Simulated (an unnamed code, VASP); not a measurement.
**Two plane-wave programs on Ge2Sb2Te5**

```
Ge Sb Te
1.0
     4.29406    0.00000    0.00000
    -2.14703    3.71877    0.00000
     0.00000    0.00000   17.10135
Ge Sb Te
2 2 5
Cartesian
  0.0000 2.4792 15.4132
  2.1470 1.2396 1.6881
  0.0000 0.0000 11.7793
  0.0000 0.0000 5.3220
  0.0000 0.0000 0.0000
  2.1470 1.2396 13.7654
  0.0000 2.4792 3.3359
  0.0000 2.4792 10.1009
  2.1470 1.2396 7.0004
```

Alike in both runs: functional LDA; k mesh 9 × 9 × 2; occupations gaussian, width 0.01 eV; no spin polarisation.

The unnamed code relaxed the structure, and its values are those at the end. VASP's run is a single point on that final structure, the one shown.

|  | VASP | unnamed code |
| --- | --- | --- |
| version | VASP 6.6.1 | unnamed code |
| potentials or method | VASP PAW LDA potentials, release 64 (Ge_d, Sb, Te) | scalar-relativistic, plane waves, PAW |
| plane-wave cutoff (eV) | 520 | 420 |
| valence electrons in the cell | 68 | 138 |

```tsv
	VASP	unnamed code	unnamed code less VASP
gap on the k mesh at the Fermi level (eV)	0.38	0.39	+0.004
least direct gap on the mesh (eV)	0.38	0.39	+0.004
pressure (GPa)	-2.4	-2.5	-0.10
rms of the force components (eV/Å)	0.015	0.000	-0.0150
```

The unnamed code warns that its potentials were made for another functional, while VASP's fit it. LDA's correlation is that of Perdew and Zunger in VASP and of Perdew and Wang (1992) in the unnamed code. VASP's potentials hold 68 valence electrons a cell and the unnamed code's 138, so a difference there can come from the potentials and not from the codes. The unnamed code's warnings: stress scf threshold loose.

Neither program's run includes spin-orbit coupling.

Time and hardware:

|  | unnamed code | VASP |
| --- | --- | --- |
| wall time | 31 s | not given |
| run on | 8 threads | 1 core |
| processor | Intel Xeon Platinum 8488C (Sapphire Rapids) | Intel Xeon Platinum 8488C (Sapphire Rapids) |
| launch command | `dft run input.yaml --threads 8 --pin off --max-ram 24576MiB --backend cpu --events-out ev --progress --plain --runs-dir out` | `mpirun -np 1 vasp_std > vasp.out` |

Each time is that of a single run on a shared host, so it is rough. The unnamed code's time covers its whole relaxation, of 7 steps. The unnamed code was a development build. These times show the scale of the cost.
